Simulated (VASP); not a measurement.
Here is a VASP 6.6.1 calculation.

File INCAR:

```
SYSTEM = Al5Cu
  PREC = Accurate
  ENCUT = 520
  EDIFF = 1E-6
  ISMEAR = 0
  SIGMA = 0.2
  LREAL = .FALSE.
  LASPH = .TRUE.
  NELM = 60
  ALGO = Fast
  ISIF = 2
  LWAVE = .FALSE.
  LCHARG = .FALSE.
  GGA = PE
  NBANDS = 38
```

File KPOINTS:

```
regular mesh
0
G
  8 4 2
  0 0 0
```

The input POSCAR:

```
Al5Cu
1.0
    1.4176369180     -2.4554191687      0.0000000000
   -4.2529107541     -2.4554191687      0.0000000000
    0.0000000000      0.0000000000    -13.5161159000
Al Cu
10 2
Direct
    0.5000000000      0.8333333333      0.3496040000
    1.0000000000      0.3333333333      0.3496040000
    0.5000000000      0.8333333333      0.0000000000
    1.0000000000      0.3333333333      0.0000000000
    0.5000000000      0.8333333333      0.6503960000
    1.0000000000      0.3333333333      0.6503960000
    1.0000000000      0.6666666667      0.1754680000
    0.5000000000      0.1666666667      0.1754680000
    1.0000000000      0.6666666667      0.8245320000
    0.5000000000      0.1666666667      0.8245320000
    1.0000000000      0.6666666667      0.5000000000
    0.5000000000      0.1666666667      0.5000000000
```

Potentials or basis: VASP PAW PBE potentials, release 64 (Al, Cu).

Launch:

```sh
$ cat potpaw_PBE.64/Al/POTCAR potpaw_PBE.64/Cu/POTCAR > POTCAR
$ mpirun -np 1 vasp_std > vasp.out
```

(1) Predict the band gap on the k mesh.

(2) Predict the largest force.

Answers

(1) zero (band 26 reaches 10.68 eV, above the bottom of band 27 at 6.92 eV).

(2) 0.106 eV/Å.

Time and hardware: the PBE single point behind this (12 atoms in its input) needed 5.9 min (wall time) on one MPI rank of Intel Xeon Platinum 8259CL (Skylake/Cascade Lake). The host was shared, so the time is rough.
